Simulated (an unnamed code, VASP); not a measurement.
## Zr4AlCl: VASP beside the unnamed code

File INCAR:

```
SYSTEM = Zr4AlCl
ALGO = Normal
EDIFF = 1E-6
EDIFFG = -0.04
ENCUT = 600
GGA = PE
IBRION = 2
ISIF = 3
ISMEAR = 0
LASPH = .True.
LCHARG = .False.
LREAL = .False.
LWAVE = .False.
NELM = 60
NSW = 90
PREC = Accurate
SIGMA = 0.1
```

Contents of KPOINTS:

```
k-points
0
Gamma
  4 4 4
  0 0 0
```

Contents of POSCAR:

```
Zr4AlCl
1.0
    0.0000000000      4.1972948100      4.1972948100
    4.1972948100      0.0000000000      4.1972948100
    4.1972948100      4.1972948100      0.0000000000
Zr Al Cl
4 1 1
Direct
    0.8746955700      0.3751014800      0.3751014800
    0.3751014800      0.3751014800      0.3751014800
    0.3751014800      0.8746955700      0.3751014800
    0.3751014800      0.3751014800      0.8746955700
    0.7500000000      0.7500000000      0.7500000000
    0.0000000000      0.0000000000      0.0000000000
```

Input for the unnamed code:

```yaml
crystal:
  lattice:
    - [0.0, 4.19729481, 4.19729481]
    - [4.19729481, 0.0, 4.19729481]
    - [4.19729481, 4.19729481, 0.0]
  atoms:
    - { symbol: Zr, position: [0.87469557, 0.37510148, 0.37510148] }
    - { symbol: Zr, position: [0.37510148, 0.37510148, 0.37510148] }
    - { symbol: Zr, position: [0.37510148, 0.87469557, 0.37510148] }
    - { symbol: Zr, position: [0.37510148, 0.37510148, 0.87469557] }
    - { symbol: Al, position: [0.75, 0.75, 0.75] }
    - { symbol: Cl, position: [0.0, 0.0, 0.0] }
basis:
  ecutwfc: 420
kpoints:
  mp_grid: { grid: [4, 4, 4] }
hamiltonian:
  xc: pbe
scf:
  occupations: { method: gaussian, width: 0.1 }
  lower_state_search: "off"
output:
  forces: true
  stress: true
  eigenvalues: true
relax:
  adjacent_minimum: "off"
  f_tol: 0.04
  max_steps: 70
  cell: { stress_tol: 0.4 }
```

Change from the starting cell: species swapped into the PrYMg4 type (F-43m, No. 216).

Alike in both runs: task relaxation of cell and atoms; functional PBE; k mesh 4 × 4 × 4; occupations gaussian, width 0.1 eV; no spin polarisation.

|  | VASP | unnamed code |
| --- | --- | --- |
| version | VASP 6.6.1 | unnamed code |
| potentials or method | VASP PAW PBE potentials, release 64 (Zr_sv, Al, Cl) | scalar-relativistic, plane waves, PAW |
| plane-wave cutoff (eV) | 600 | 420 |
| valence electrons in the cell | 58 | 58 |

```tsv
	VASP	unnamed code	unnamed code less VASP
gap on the k mesh at the Fermi level, each at its own relaxed structure (eV)	none	none	-
relaxed volume (Å³/atom)	22.68	22.72	+0.039
relaxed length of the cell vector where the two differ most in proportion (Å)	5.773	5.777	+0.0033
```

A gap of «none» marks a metal or a gap that the smearing closes.

How long it took:

- unnamed code: 25 s of wall time on 1 thread of an Arm Neoverse V1, started by `dft run input.yaml --threads 1 --pin off --max-ram 2048MiB --backend cpu --events-out ev --progress --plain --runs-dir out`.

Each run was timed once on a host shared with other jobs, which can slow it. The unnamed code's time covers its whole relaxation, of 6 steps. The unnamed code was a development build. These times show the scale of the cost.
